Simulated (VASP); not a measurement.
Here is a VASP 6.6.1 calculation.

Contents of INCAR:

```
  PREC = Accurate
  ENCUT = 520
  EDIFF = 1E-6
  ISMEAR = 0
  SIGMA = 0.1
  LREAL = False
  LASPH = True
  NELM = 80
  ALGO = Normal
  ISIF = 2
  LWAVE = False
  LCHARG = False
  GGA = PE
  NBANDS = 66
```

KPOINTS

```
Automatic mesh
0
Gamma
  2 4 6
```

The input POSCAR:

```
Ge
1.0
    7.8070626400      0.0000000000      0.0000000000
    0.0000000000      6.4621903900      0.0000000000
    0.0000000000      0.0000000000      3.2676448900
Ge
8
Direct
    0.1200621800      0.9168261100      0.6253348000
    0.3799378200      0.4168261100      0.8746652000
    0.6200621800      0.9168261100      0.3746652000
    0.8799378200      0.4168261100      0.1253348000
    0.1200621800      0.5831738900      0.8746652000
    0.3799378200      0.0831738900      0.6253348000
    0.6200621800      0.5831738900      0.1253348000
    0.8799378200      0.0831738900      0.3746652000
```

Potentials or basis: VASP PAW PBE potentials, release 64 (Ge_d).

Launch:

```sh
$ cat potpaw_PBE.64/Ge_d/POTCAR > POTCAR
$ mpirun -np 1 vasp_std > vasp.out
```

(1) Estimate the pressure.

(2) What does it give for the band gap on the k mesh?

Results:

(1) 13.4 GPa.

(2) zero (bands 56 and 57 overlap by 3.23 eV).

Caveat: the k points lie up to 0.40 Å⁻¹ apart, too coarse for converged energies and pressures of a metal.

The PBE single point behind this (8 atoms in its input) took 3.1 min of wall time on one MPI rank of Intel Xeon (Emerald Rapids). The host was shared with other jobs, which can slow a run.
